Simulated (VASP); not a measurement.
# Yb (Im-3m) in VASP: a series of runs

The runs below take Yb through single point, with PBEsol.

Program: VASP 6.6.1. These are calculated values, not measurements. Logs are shortened: lines on timing, memory, paths and dates and some standing lists are left out, and cuts for length are marked.

## 1. The cell of the first run

Symmetry: Im-3m, No. 229, cubic system. The conventional cell has a = 3.372 Å, b = 3.372 Å, c = 3.372 Å, α = 90.00°, β = 90.00°, γ = 90.00°. Within 3.8 Å of Yb (site symmetry m-3m) lie 14 Yb at 2.92 to 3.37 Å.

This isn't the form of Yb at room conditions, which is fcc.

## 2. Single point, PBEsol, collinear spin, ferromagnetic start

INCAR reads:

```
SYSTEM = Yb
  PREC = Accurate
  ENCUT = 520
  EDIFF = 1E-7
  ISMEAR = -1
  SIGMA = 0.05
  LREAL = .False.
  LASPH = .True.
  NELM = 150
  ALGO = Normal
  ISIF = 2
  LWAVE = .False.
  LCHARG = .True.
  ISPIN = 2
  MAGMOM = 1
  LORBIT = 11
  LMAXMIX = 6
  GGA = PS
  LELF = .True.
  LVHAR = .True.
  NBANDS = 22
```

KPOINTS reads:

```
Automatic mesh
0
Gamma
  9 9 9
  0 0 0
```

POSCAR reads:

```
Yb
1.0
   -1.6859979070      1.6859979070      1.6859979070
    1.6859979070     -1.6859979070      1.6859979070
    1.6859979070      1.6859979070     -1.6859979070
Yb
1
Direct
    0.0000000000      0.0000000000      0.0000000000
```

Potentials or basis: VASP PAW PBE potentials, release 64 (Yb).

Run with:

```bash
cat potpaw_PBE.64/Yb/POTCAR > POTCAR
mpirun -np 1 vasp_std > vasp.out
```

OUTCAR:

```text
SYSTEM = Yb
   PREC = Accurate
   ENCUT = 520
   EDIFF = 1E-7
   ISMEAR = -1
   LREAL = .False.
   LASPH = .True.
   NELM = 150
   ISIF = 2
   ISPIN = 2
   LORBIT = 11
   GGA = PS

 ion  position               nearest neighbor table
   1  0.000  0.000  0.000-

  LATTYP: Found a body centered cubic cell.
 ALAT       =     3.3719958140

  Lattice vectors:

 A1 = (  -1.6859979070,   1.6859979070,   1.6859979070)
 A2 = (   1.6859979070,  -1.6859979070,   1.6859979070)
 A3 = (   1.6859979070,   1.6859979070,  -1.6859979070)

Analysis of symmetry for initial positions (statically):
=====================================================================
 Subroutine PRICEL returns:
 Original cell was already a primitive cell.

 Routine SETGRP: Setting up the symmetry group for a
 body centered cubic supercell.

 Subroutine GETGRP returns: Found 48 space group operations
 (whereof 48 operations were pure point group operations)
 out of a pool of 48 trial point group operations.

The static configuration has the point symmetry O_h .

Analysis of symmetry for dynamics (positions and initial velocities):
=====================================================================
 Subroutine PRICEL returns:
 Original cell was already a primitive cell.

 Routine SETGRP: Setting up the symmetry group for a
 body centered cubic supercell.

 Subroutine GETGRP returns: Found 48 space group operations
 (whereof 48 operations were pure point group operations)
 out of a pool of 48 trial point group operations.

The dynamic configuration has the point symmetry O_h .

Analysis of structural, dynamic, and magnetic symmetry:
=====================================================================
 Subroutine PRICEL returns:
 Original cell was already a primitive cell.

 Routine SETGRP: Setting up the symmetry group for a
 body centered cubic supercell.

 Subroutine GETGRP returns: Found 48 space group operations
 (whereof 48 operations were pure point group operations)
 out of a pool of 48 trial point group operations.

The overall configuration has the point symmetry O_h .

 Subroutine INISYM returns: Found 48 space group operations
 (whereof 48 operations are pure point group operations),
 and found     1 'primitive' translations

----------------------------------------------------------------------------------------

                                     Primitive cell

  volume of cell :      19.1704

  direct lattice vectors                    reciprocal lattice vectors
    -1.685997907  1.685997907  1.685997907     0.000000000  0.296560273  0.296560273
     1.685997907 -1.685997907  1.685997907     0.296560273  0.000000000  0.296560273
     1.685997907  1.685997907 -1.685997907     0.296560273  0.296560273  0.000000000

  length of vectors
     2.920234036  2.920234036  2.920234036     0.419399560  0.419399560  0.419399560

  position of ions in fractional coordinates (direct lattice)
     0.000000000  0.000000000  0.000000000

  ion indices of the primitive-cell ions
   primitive index   ion index
                 1           1

----------------------------------------------------------------------------------------

 KPOINTS: Automatic mesh

Automatic generation of k-mesh.
 Grid dimensions read from file:
 generate k-points for:    9    9    9

 Generating k-lattice:

  Cartesian coordinates                     Fractional coordinates (reciprocal lattice)
     0.000000000  0.032951141  0.032951141     0.111111111  0.000000000  0.000000000
     0.032951141  0.000000000  0.032951141     0.000000000  0.111111111  0.000000000
     0.032951141  0.032951141  0.000000000     0.000000000  0.000000000  0.111111111

  Length of vectors
     0.046599951  0.046599951  0.046599951

  Shift w.r.t. Gamma in fractional coordinates (k-lattice)
     0.000000000  0.000000000  0.000000000

 Subroutine IBZKPT returns following result:
 ===========================================

 Found     35 irreducible k-points:

 Following reciprocal coordinates:
            Coordinates               Weight
  0.000000  0.000000  0.000000      1.000000
  0.111111  0.000000  0.000000     12.000000
  0.222222  0.000000  0.000000     12.000000
  0.333333  0.000000  0.000000     12.000000
  0.444444  0.000000  0.000000     12.000000
  0.111111  0.111111  0.000000     24.000000
[... 16 lines left out ...]
 -0.333333  0.444444  0.111111     48.000000
 -0.444444 -0.444444  0.111111     24.000000
 [... further k-points ...]
   k-points           NKPTS =     35   k-points in BZ     NKDIM =     35   number of bands    NBANDS=     22
   number of dos      NEDOS =    301   number of ions     NIONS =      1
   total plane-waves  NPLWV =  13824
   dimension x,y,z NGX =    24 NGY =   24 NGZ =   24
   dimension x,y,z NGXF=    48 NGYF=   48 NGZF=   48
   ions per type =               1
   NGX,Y,Z   is equivalent  to a cutoff of  13.66, 13.66, 13.66 a.u.
   NGXF,Y,Z  is equivalent  to a cutoff of  27.33, 27.33, 27.33 a.u.
 SYSTEM =  Yb
   PREC   = accura    normal or accurate (medium, high low for compatibility)
   ISTART =      0    job   : 0-new  1-cont  2-samecut
   ICHARG =      2    charge: 1-file 2-atom 10-const
   ISPIN  =      2    spin polarized calculation?
   LNONCOLLINEAR =      F non collinear calculations
   LSORBIT =      F    spin-orbit coupling
   LASPH  =      T    aspherical Exc in radial PAW
   ENCUT  =  520.0 eV  38.22 Ry    6.18 a.u.   5.43  5.43  5.43*2*pi/ulx,y,z
   NELM   =    150;   NELMIN=  2; NELMDL= -5     # of ELM steps
   EDIFF  = 0.1E-06   stopping-criterion for ELM
   LREAL  =      F    real-space projection
   EDIFFG = 0.1E-05   stopping-criterion for IOM
   NSW    =      0    number of steps for IOM
   IBRION =     -1    ionic relax: 0-MD 1-quasi-New 2-CG
   NFREE  =      0    steps in history (QN), initial steepest desc. (CG)
   ISIF   =      2    stress and relaxation
   ISYM   =      2    0-nonsym 1-usesym 2-fastsym
   POTIM  = 0.5000    time-step for ionic-motion
   TEBEG  =    0.0;   TEEND  =   0.0 temperature during run
   PSTRESS=    0.0 pullay stress
   NELECT =      24.0000    total number of electrons
   NUPDOWN=      -1.0000    fix difference up-down
   EMIN   =  10.00;   EMAX   =-10.00  energy-range for DOS
   EFERMI =   0.00;   METHOD = LEGACY
   ISMEAR =    -1;   SIGMA  =   0.05  broadening in eV -4-tet -1-fermi 0-gaus
   EFERMI_NEDOS =   21; number of points for ismear=-14 and -15
   IALGO  =     38    algorithm
   IMIX   =      4    mixing-type and parameters
     AMIX     =   0.40;   BMIX     =  1.00
     AMIX_MAG =   1.60;   BMIX_MAG =  1.00
  volume/ion in A,a.u.               =      19.17       129.37
  Fermi-wavevector in a.u.,A,eV,Ry     =   1.764418  3.334267 42.357275  3.113172
  Thomas-Fermi vector in A             =   2.832401
   LORBIT       =     11    0 simple, 1 ext, 2 COOP (PROOUT), +10 PAW based schemes
   GGA     = PS    functional components
   LHFCALC =     F    Hartree Fock is set to
   AEXX    =    0.0000 exact exchange contribution
   IVDW    =     0    specifies the selected vdW correction
   LEPSILON=     F    determine dielectric tensor
   LRPA    =     F    only Hartree local field effects (RPA)
 spin polarized calculation
  energy-cutoff  :      520.00
  volume of cell :       19.17
 maximum number of plane-waves:       531
 NGX is ok and might be reduce to    24

 number of electron      23.9999991 magnetization       0.0009438

 number of electron      23.9999991 magnetization      -0.0000887

 Free energy of the ion-electron system (eV)
  ---------------------------------------------------
  ext. energy  EPLUGINS =         0.00000000
  ---------------------------------------------------
  free energy    TOTEN  =        -3.16080201 eV

  energy without entropy =       -3.15249306  energy(sigma->0) =       -3.15664753

 E-fermi :   3.7441     XC(G=0): -12.8576

 val. band max:        3.6912855050   @ k =   0.3333   0.2222   0.1111
 cond. band min:       3.7722877788   @ k =  -0.4444  -0.4444   0.2222
 fundamental gap:      0.0810022737
 Fermi energy:         3.7441491693

 spin component 1

 k-point     1 :       0.0000    0.0000    0.0000
  band No.  band energies     occupation
      1     -47.8162      1.00000
      2     -19.0130      1.00000
      3     -19.0130      1.00000
      4     -19.0130      1.00000
      5      -2.3228      1.00000
      6       2.8256      1.00000
[... 14 lines left out ...]
     21      30.6184      0.00000
     22      30.6184      0.00000

 k-point     2 :       0.1111    0.0000    0.0000
  band No.  band energies     occupation
      1     -47.7859      1.00000
      2     -19.3159      1.00000
      3     -19.0957      1.00000
      4     -19.0174      1.00000
      5      -1.6921      1.00000
      6       2.8144      1.00000
[... 14 lines left out ...]
     21      27.2741      0.00000
     22      28.6071      0.00000

 k-point     3 :       0.2222    0.0000    0.0000
  band No.  band energies     occupation
      1     -47.7084      1.00000
      2     -20.0206      1.00000
      3     -19.2994      1.00000
      4     -19.0289      1.00000
      5      -0.2088      1.00000
      6       2.8161      1.00000
[... 14 lines left out ...]
     21      24.6973      0.00000
     22      26.5690      0.00000
[... 476 lines left out ...]
 k-point    23 :      -0.3333    0.4444    0.1111
  band No.  band energies     occupation
      1     -47.5349      1.00000
      2     -20.8437      1.00000
      3     -19.9316      1.00000
      4     -19.3689      1.00000
      5       2.1912      1.00000
      6       2.7341      1.00000
[... 14 lines left out ...]
     21      25.7342      0.00000
     22      29.3021      0.00000

 k-point    24 :      -0.4444   -0.4444    0.1111
  band No.  band energies     occupation
      1     -47.5073      1.00000
      2     -20.9931      1.00000
      3     -20.0410      1.00000
      4     -19.3687      1.00000
      5       2.1447      1.00000
      6       2.8107      1.00000
[... 14 lines left out ...]
     21      25.4405      0.00000
     22      29.7316      0.00000

 [... further k-points ...]

 spin component 2

 k-point     1 :       0.0000    0.0000    0.0000
  band No.  band energies     occupation
      1     -47.8162      1.00000
      2     -19.0130      1.00000
      3     -19.0130      1.00000
      4     -19.0130      1.00000
      5      -2.3228      1.00000
      6       2.8254      1.00000
[... 14 lines left out ...]
     21      30.6184      0.00000
     22      30.6184      0.00000

 k-point     2 :       0.1111    0.0000    0.0000
  band No.  band energies     occupation
      1     -47.7859      1.00000
      2     -19.3159      1.00000
      3     -19.0957      1.00000
      4     -19.0174      1.00000
      5      -1.6921      1.00000
      6       2.8143      1.00000
[... 14 lines left out ...]
     21      27.2741      0.00000
     22      28.6071      0.00000

 k-point     3 :       0.2222    0.0000    0.0000
  band No.  band energies     occupation
      1     -47.7085      1.00000
      2     -20.0206      1.00000
      3     -19.2995      1.00000
      4     -19.0289      1.00000
      5      -0.2088      1.00000
      6       2.8160      1.00000
[... 14 lines left out ...]
     21      24.6973      0.00000
     22      26.5691      0.00000
[... 476 lines left out ...]
 k-point    23 :      -0.3333    0.4444    0.1111
  band No.  band energies     occupation
      1     -47.5349      1.00000
      2     -20.8437      1.00000
      3     -19.9316      1.00000
      4     -19.3690      1.00000
      5       2.1912      1.00000
      6       2.7340      1.00000
[... 14 lines left out ...]
     21      25.7342      0.00000
     22      29.3021      0.00000

 k-point    24 :      -0.4444   -0.4444    0.1111
  band No.  band energies     occupation
      1     -47.5074      1.00000
      2     -20.9931      1.00000
      3     -20.0410      1.00000
      4     -19.3687      1.00000
      5       2.1447      1.00000
      6       2.8106      1.00000
[... 14 lines left out ...]
     21      25.4405      0.00000
     22      29.7317      0.00000

 [... further k-points ...]

------------------------ aborting loop because EDIFF is reached ----------------------------------------

  FORCE on cell =-STRESS in cart. coord.  units (eV):
  Direction    XX          YY          ZZ          XY          YZ          ZX
  --------------------------------------------------------------------------------------
  -------------------------------------------------------------------------------------
  Total        3.6077357      3.6077357      3.6077357      0.0000000      0.0000000     -0.0000000
  in kB      301.5186742    301.5186742    301.5186742      0.0000000      0.0000000     -0.0000000
  external PRESSURE =     301.5186742 kB  Pullay stress =       0.0000000 kB

 VOLUME and BASIS-vectors are now :
 -----------------------------------------------------------------------------
  energy-cutoff  :      520.00
  volume of cell :       19.17
      direct lattice vectors                 reciprocal lattice vectors
    -1.685997907  1.685997907  1.685997907     0.000000000  0.296560273  0.296560273
     1.685997907 -1.685997907  1.685997907     0.296560273  0.000000000  0.296560273
     1.685997907  1.685997907 -1.685997907     0.296560273  0.296560273  0.000000000

 POSITION                                       TOTAL-FORCE (eV/Angst)
 -----------------------------------------------------------------------------------
      0.00000      0.00000      0.00000         0.000000     -0.000000     -0.000000
 -----------------------------------------------------------------------------------
    total drift:                                0.000000      0.000000      0.000000

  FREE ENERGIE OF THE ION-ELECTRON SYSTEM (eV)
  ---------------------------------------------------
  free  energy   TOTEN  =        -3.1608020066 eV

  energy  without entropy=       -3.1524930589  energy(sigma->0) =       -3.15664753

 total charge

# of ion       s       p       d       f       tot
--------------------------------------------------
    1        2.323   6.046   0.773  13.485  22.626

 magnetization (x)

# of ion       s       p       d       f       tot
--------------------------------------------------
    1        0.000   0.000   0.000  -0.000  -0.000
```

Run time: 86 s. Hardware: 1 thread of Intel Xeon Platinum 8259CL at 2.50GHz (Skylake/Cascade Lake), shared host; peak memory 0.18 GiB.

Results:

* Free energy: -3.1608 eV
* Pressure: 30.2 GPa
* Band gap on the k mesh: zero (filled and empty bands overlap)
* Net moment: 0.00 μB per cell
* Valence electrons inside the program's atomic spheres: Yb 22.63

Caveat: the cell stands under pressure; the PAW data sets were made with another functional, which shifts forces and pressure a little; spin-orbit coupling is left out, which moves the levels of the heavy elements.

## 3. Single point, PBEsol, collinear spin, ferromagnetic start

This run uses another cell than the first one, of 21.17 Å³/atom.

INCAR reads:

```
  PREC = Accurate
  ENCUT = 520
  EDIFF = 1E-7
  ISMEAR = -1
  SIGMA = 0.05
  LREAL = F
  LASPH = T
  NELM = 150
  ALGO = Normal
  ISIF = 2
  LWAVE = F
  LCHARG = T
  ISPIN = 2
  MAGMOM = 1
  LORBIT = 11
  LMAXMIX = 6
  GGA = PS
  LELF = T
  LVHAR = T
  NBANDS = 22
```

KPOINTS reads:

```
regular mesh
0
Gamma
  9 9 9
```

POSCAR reads:

```
Yb
1.0
   -1.7426575451      1.7426575451      1.7426575451
    1.7426575451     -1.7426575451      1.7426575451
    1.7426575451      1.7426575451     -1.7426575451
Yb
1
Direct
    0.0000000000      0.0000000000      0.0000000000
```

Potentials or basis: VASP PAW PBE potentials, release 64 (Yb).

Run with:

```bash
cat potpaw_PBE.64/Yb/POTCAR > POTCAR
mpirun -np 1 vasp_std > vasp.out
```

It took 87 s on 1 thread of Intel Xeon Platinum 8259CL at 2.50GHz (Skylake/Cascade Lake), shared host; peak memory 0.17 GiB.

It converged, with:

- Free energy: -3.4718 eV
- Pressure: 19.9 GPa
- Band gap on the k mesh: zero (filled and empty bands overlap)
- Net moment: 0.00 μB per cell
- Valence electrons inside the program's atomic spheres: Yb 22.49

Levels at points of the mesh, in eV from the Fermi level:
Spin up:
```csv
k point,band 8,band 9,band 10,band 11,band 12,band 13,band 14,band 15,band 16,band 17
"(0.00, 0.00, 0.00)",-0.78,-0.42,-0.42,-0.42,-0.34,3.45,3.45,3.45,6.54,6.54
```
Spin down:
| k point | band 10 | band 11 | band 12 | band 13 | band 14 | band 15 |
| --- | --- | --- | --- | --- | --- | --- |
| (0.00, 0.00, 0.00) | -0.42 | -0.42 | -0.34 | 3.45 | 3.45 | 3.45 |

Caveat: the cell stands under pressure; the PAW data sets were made with another functional, which shifts forces and pressure a little; spin-orbit coupling is left out, which moves the levels of the heavy elements.

[end of part 1 of 2]

The gap in the log of VASP goes by the Fermi energy; the results here count the filled bands.